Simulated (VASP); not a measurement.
# CdPtC2N2 in VASP: further runs

CdPtC2N2 is run at these levels: PBE; tasks: single point, relaxation of cell and atoms.

All numbers are computed with VASP 6.6.1; they aren't measurements. Logs are shortened: lines on timing, memory, paths and dates and some standing lists are left out, and cuts for length are marked.

## 1. The cell of the first run

The typed cell holds 6 atoms: a = 4.474 Å, b = 6.051 Å, c = 6.185 Å, α = 44.17°, β = 68.68°, γ = 68.29°.

## 2. Single point, PBE

File INCAR:

```
PREC     = Accurate       # precision mode
ENCUT    = 520            # plane-wave cutoff, eV
EDIFF    = 1E-7           # SCF threshold, eV
ISMEAR   = 0              # smearing method
SIGMA    = 0.1            # smearing width, eV
LREAL    = F              # projectors in reciprocal space
LASPH    = T              # aspherical terms in the spheres
NELM     = 60             # most SCF steps
ALGO     = Normal         # electronic algorithm
ISIF     = 2              # what is computed and relaxed
LWAVE    = F              # write WAVECAR
LCHARG   = F              # write CHGCAR
GGA      = PE             # functional
NBANDS   = 29             # bands
```

File KPOINTS:

```
regular mesh
0
Gamma
  4 4 2
```

File POSCAR:

```
CdPtC2N2
1.0
    4.4510063150      0.1959295232      0.4123196335
    1.9276509987      5.6832867925      0.7768013033
    1.6598712049      3.5014787006      4.8204260395
Cd Pt C N
1 1 2 2
Direct
    0.0000000000      0.0000000000      0.0000000000
    0.5000000000      0.5000000000      0.5000000000
    0.7953508784      0.2051956197      0.2015342654
    0.2046491216      0.7948043803      0.7984657346
    0.6855538220      0.3143878661      0.3160273045
    0.3144461780      0.6856121339      0.6839726955
```

Potentials or basis: VASP PAW PBE potentials, release 64 (Cd, Pt, C, N).

Command:

```sh
cat potpaw_PBE.64/Cd/POTCAR potpaw_PBE.64/Pt/POTCAR potpaw_PBE.64/C/POTCAR potpaw_PBE.64/N/POTCAR > POTCAR
mpirun -np 1 vasp_std > vasp.out
```

OUTCAR:

```text
PREC = Accurate
   ENCUT = 520
   EDIFF = 1E-7
   ISMEAR = 0
   LREAL = F
   LASPH = T
   NELM = 60
   ISIF = 2
   GGA = PE

 ion  position               nearest neighbor table
   1  0.000  0.000  0.000-   3 2.12   4 2.12   2 3.21   2 3.21   2 3.21   2 3.21
   2  0.500  0.500  0.500-   5 1.92   6 1.92   1 3.21   1 3.21   1 3.21   1 3.21
   3  0.795  0.205  0.202-   5 1.17   1 2.12
   4  0.205  0.795  0.798-   6 1.17   1 2.12
   5  0.686  0.314  0.316-   3 1.17   2 1.92
   6  0.314  0.686  0.684-   4 1.17   2 1.92

  LATTYP: Found a triclinic cell.
 ALAT       =     8.8541108484
 B/A-ratio  =     0.5053421086
 C/A-ratio  =     0.5198136592
 COS(alpha) =     0.0023258056
 COS(beta)  =     0.2811188168
 COS(gamma) =     0.7593199444

  Lattice vectors:

 A1 = (  -6.1108775199,  -3.6974082238,  -5.2327456730)
 A2 = (  -4.4510063150,  -0.1959295232,  -0.4123196335)
 A3 = (   0.2677797938,   2.1818080919,  -4.0436247362)

Analysis of symmetry for initial positions (statically):
=====================================================================
 Subroutine PRICEL returns:
 Original cell was already a primitive cell.

 Routine SETGRP: Setting up the symmetry group for a
 triclinic supercell.

 Subroutine GETGRP returns: Found  2 space group operations
 (whereof  2 operations were pure point group operations)
 out of a pool of  2 trial point group operations.

The static configuration has the point symmetry S_2 .

Analysis of symmetry for dynamics (positions and initial velocities):
=====================================================================
 Subroutine PRICEL returns:
 Original cell was already a primitive cell.

 Routine SETGRP: Setting up the symmetry group for a
 triclinic supercell.

 Subroutine GETGRP returns: Found  2 space group operations
 (whereof  2 operations were pure point group operations)
 out of a pool of  2 trial point group operations.

The dynamic configuration has the point symmetry S_2 .

 Subroutine INISYM returns: Found  2 space group operations
 (whereof  2 operations are pure point group operations),
 and found     1 'primitive' translations

----------------------------------------------------------------------------------------

                                     Primitive cell

  volume of cell :     107.1580

  direct lattice vectors                    reciprocal lattice vectors
     4.451006315  0.195929523  0.412319634     0.230275858 -0.074681365 -0.025046138
     1.927650999  5.683286792  0.776801303     0.004659143  0.193838452 -0.142405419
     1.659871205  3.501478701  4.820426040    -0.020447671 -0.024848710  0.232541215

  length of vectors
     4.474355046  6.051364094  6.184822771     0.243375402  0.240570897  0.234757284

  position of ions in fractional coordinates (direct lattice)
     0.000000000  0.000000000  0.000000000
     0.500000000  0.500000000  0.500000000
     0.795350878  0.205195620  0.201534265
     0.204649122  0.794804380  0.798465735
     0.685553822  0.314387866  0.316027304
     0.314446178  0.685612134  0.683972696

  ion indices of the primitive-cell ions
   primitive index   ion index
                 1           1
                 2           2
                 3           3
                 4           4
                 5           5
                 6           6

----------------------------------------------------------------------------------------

 KPOINTS: regular mesh

Automatic generation of k-mesh.
 Grid dimensions read from file:
 generate k-points for:    4    4    2

 Generating k-lattice:

  Cartesian coordinates                     Fractional coordinates (reciprocal lattice)
     0.057568965 -0.018670341 -0.006261535     0.250000000  0.000000000  0.000000000
     0.001164786  0.048459613 -0.035601355     0.000000000  0.250000000  0.000000000
    -0.010223835 -0.012424355  0.116270608     0.000000000  0.000000000  0.500000000

  Length of vectors
     0.060843850  0.060142724  0.117378642

  Shift w.r.t. Gamma in fractional coordinates (k-lattice)
     0.000000000  0.000000000  0.000000000

 Subroutine IBZKPT returns following result:
 ===========================================

 Found     20 irreducible k-points:

 Following reciprocal coordinates:
            Coordinates               Weight
  0.000000  0.000000  0.000000      1.000000
  0.250000  0.000000 -0.000000      2.000000
  0.500000  0.000000 -0.000000      1.000000
 -0.000000  0.250000  0.000000      2.000000
  0.250000  0.250000  0.000000      2.000000
  0.500000  0.250000  0.000000      2.000000
[... 12 lines left out ...]
  0.250000  0.500000  0.500000      2.000000
  0.500000  0.500000  0.500000      1.000000
   k-points           NKPTS =     20   k-points in BZ     NKDIM =     20   number of bands    NBANDS=     29
   number of dos      NEDOS =    301   number of ions     NIONS =      6
   total plane-waves  NPLWV =  82944
   dimension x,y,z NGX =    36 NGY =   48 NGZ =   48
   dimension x,y,z NGXF=    72 NGYF=   96 NGZF=   96
   ions per type =               1   1   2   2
   NGX,Y,Z   is equivalent  to a cutoff of  13.38, 13.19, 12.90 a.u.
   NGXF,Y,Z  is equivalent  to a cutoff of  26.75, 26.37, 25.80 a.u.
 SYSTEM =  unknown system
   PREC   = accura    normal or accurate (medium, high low for compatibility)
   ISTART =      0    job   : 0-new  1-cont  2-samecut
   ICHARG =      2    charge: 1-file 2-atom 10-const
   ISPIN  =      1    spin polarized calculation?
   LNONCOLLINEAR =      F non collinear calculations
   LSORBIT =      F    spin-orbit coupling
   LASPH  =      T    aspherical Exc in radial PAW
   ENCUT  =  520.0 eV  38.22 Ry    6.18 a.u.   8.32 11.25 11.50*2*pi/ulx,y,z
   NELM   =     60;   NELMIN=  2; NELMDL= -5     # of ELM steps
   EDIFF  = 0.1E-06   stopping-criterion for ELM
   LREAL  =      F    real-space projection
   EDIFFG = 0.1E-05   stopping-criterion for IOM
   NSW    =      0    number of steps for IOM
   IBRION =     -1    ionic relax: 0-MD 1-quasi-New 2-CG
   NFREE  =      0    steps in history (QN), initial steepest desc. (CG)
   ISIF   =      2    stress and relaxation
   ISYM   =      2    0-nonsym 1-usesym 2-fastsym
   POTIM  = 0.5000    time-step for ionic-motion
   TEBEG  =    0.0;   TEEND  =   0.0 temperature during run
   PSTRESS=    0.0 pullay stress
   NELECT =      40.0000    total number of electrons
   NUPDOWN=      -1.0000    fix difference up-down
   EMIN   =  10.00;   EMAX   =-10.00  energy-range for DOS
   EFERMI =   0.00;   METHOD = LEGACY
   ISMEAR =     0;   SIGMA  =   0.10  broadening in eV -4-tet -1-fermi 0-gaus
   EFERMI_NEDOS =   21; number of points for ismear=-14 and -15
   IALGO  =     38    algorithm
   IMIX   =      4    mixing-type and parameters
     AMIX     =   0.40;   BMIX     =  1.00
     AMIX_MAG =   1.60;   BMIX_MAG =  1.00
  volume/ion in A,a.u.               =      17.86       120.52
  Fermi-wavevector in a.u.,A,eV,Ry     =   1.178745  2.227505 18.904479  1.389440
  Thomas-Fermi vector in A             =   2.315069
   LORBIT       =      0    0 simple, 1 ext, 2 COOP (PROOUT), +10 PAW based schemes
   GGA     = PE    functional components
   LHFCALC =     F    Hartree Fock is set to
   AEXX    =    0.0000 exact exchange contribution
   IVDW    =     0    specifies the selected vdW correction
   LEPSILON=     F    determine dielectric tensor
   LRPA    =     F    only Hartree local field effects (RPA)
 non-spin polarized calculation
 Gauss-broadening in eV      SIGMA  =   0.10
  energy-cutoff  :      520.00
  volume of cell :      107.16
 maximum number of plane-waves:      2900
 NGX is ok and might be reduce to    36

 number of electron      39.9999998 magnetization

 Free energy of the ion-electron system (eV)
  ---------------------------------------------------
  ext. energy  EPLUGINS =         0.00000000
  ---------------------------------------------------
  free energy    TOTEN  =       -39.33971146 eV

  energy without entropy =      -39.33971145  energy(sigma->0) =      -39.33971146

 E-fermi :   1.1040     XC(G=0):  -9.0638

 val. band max:        0.6974964139   @ k =   0.0000   0.5000   0.5000
 cond. band min:       1.5145747120   @ k =   0.5000   0.5000   0.0000
 fundamental gap:      0.8170782981
 Fermi energy:         1.1040422369

 k-point     1 :       0.0000    0.0000    0.0000
  band No.  band energies     occupation
      1     -17.1210      2.00000
      2     -16.6184      2.00000
      3      -8.6221      2.00000
      4      -7.7033      2.00000
      5      -7.0123      2.00000
      6      -7.0107      2.00000
[... 21 lines left out ...]
     28       8.7794      0.00000
     29       9.0910      0.00000

 k-point     2 :       0.2500    0.0000   -0.0000
  band No.  band energies     occupation
      1     -17.0516      2.00000
      2     -16.6837      2.00000
      3      -8.5536      2.00000
      4      -7.9778      2.00000
      5      -7.0138      2.00000
      6      -6.9932      2.00000
[... 21 lines left out ...]
     28       8.9021      0.00000
     29       9.6864      0.00000

 k-point     3 :       0.5000    0.0000   -0.0000
  band No.  band energies     occupation
      1     -16.9328      2.00000
      2     -16.7985      2.00000
      3      -8.3626      2.00000
      4      -8.3142      2.00000
      5      -7.0137      2.00000
      6      -6.9747      2.00000
[... 21 lines left out ...]
     28       9.6660      0.00000
     29       9.9104      0.00000

 k-point     4 :      -0.0000    0.2500    0.0000
  band No.  band energies     occupation
      1     -17.0521      2.00000
      2     -16.6854      2.00000
      3      -8.5563      2.00000
      4      -7.9824      2.00000
      5      -7.0095      2.00000
      6      -6.9934      2.00000
[... 469 lines left out ...]
     28       8.2230      0.00000
     29       8.7298      0.00000

 k-point    19 :       0.2500    0.5000    0.5000
  band No.  band energies     occupation
      1     -16.9554      2.00000
      2     -16.7805      2.00000
      3      -8.7672      2.00000
      4      -7.8796      2.00000
      5      -6.9912      2.00000
      6      -6.9695      2.00000
[... 21 lines left out ...]
     28       8.9694      0.00000
     29       9.5025      0.00000

 k-point    20 :       0.5000    0.5000    0.5000
  band No.  band energies     occupation
      1     -16.9327      2.00000
      2     -16.7987      2.00000
      3      -8.3627      2.00000
      4      -8.3115      2.00000
      5      -7.0148      2.00000
      6      -6.9746      2.00000
[... 21 lines left out ...]
     28       9.6491      0.00000
     29       9.9128      0.00000

------------------------ aborting loop because EDIFF is reached ----------------------------------------

  FORCE on cell =-STRESS in cart. coord.  units (eV):
  Direction    XX          YY          ZZ          XY          YZ          ZX
  --------------------------------------------------------------------------------------
  -------------------------------------------------------------------------------------
  Total        0.0159096      0.9753056      0.2279668     -0.0291274      0.5533069     -0.0309090
  in kB        0.2378729     14.5823161      3.4084532     -0.4354993      8.2727881     -0.4621374
  external PRESSURE =       6.0762141 kB  Pullay stress =       0.0000000 kB

 VOLUME and BASIS-vectors are now :
 -----------------------------------------------------------------------------
  energy-cutoff  :      520.00
  volume of cell :      107.16
      direct lattice vectors                 reciprocal lattice vectors
     4.451006315  0.195929523  0.412319634     0.230275858 -0.074681365 -0.025046138
     1.927650999  5.683286792  0.776801303     0.004659143  0.193838452 -0.142405419
     1.659871205  3.501478701  4.820426040    -0.020447671 -0.024848710  0.232541215

 POSITION                                       TOTAL-FORCE (eV/Angst)
 -----------------------------------------------------------------------------------
      0.00000      0.00000      0.00000         0.000000      0.000000     -0.000000
      4.01926      4.69035      3.00477         0.000000      0.000000      0.000000
      4.27018      2.02769      1.45882         0.025148     -0.259947     -0.157796
      3.76835      7.35301      4.55073        -0.025148      0.259947      0.157796
      4.18200      3.02764      2.05027        -0.032648      0.333790      0.197461
      3.85653      6.35306      3.95928         0.032648     -0.333790     -0.197461
 -----------------------------------------------------------------------------------
    total drift:                                0.000000     -0.000000      0.000000

  FREE ENERGIE OF THE ION-ELECTRON SYSTEM (eV)
  ---------------------------------------------------
  free  energy   TOTEN  =       -39.3397114553 eV

  energy  without entropy=      -39.3397114550  energy(sigma->0) =      -39.33971146
```

It took 85 s on 1 thread of AMD EPYC 7R13 (Zen 3), shared host; peak memory 0.27 GiB.

What came out:

| Property | Result |
| --- | --- |
| Free energy | -39.3397 eV |
| Pressure | 0.6 GPa |
| Largest force | 0.389 eV/Å |
| Band gap on the k mesh | 0.82 eV (least direct gap 0.83 eV) |

Forces in eV/Å, atoms in the order of the input:
```
Cd   0.000  0.000  0.000
Pt   0.000  0.000  0.000
C    0.025 -0.260 -0.158
C   -0.025  0.260  0.158
N   -0.033  0.334  0.197
N    0.033 -0.334 -0.197
```

Caveat: the k points lie up to 0.56 Å⁻¹ apart; spin-orbit coupling is left out, which moves the levels of the heavy elements. A k mesh can miss the band edges.

(Continued in part 2 of 2.)
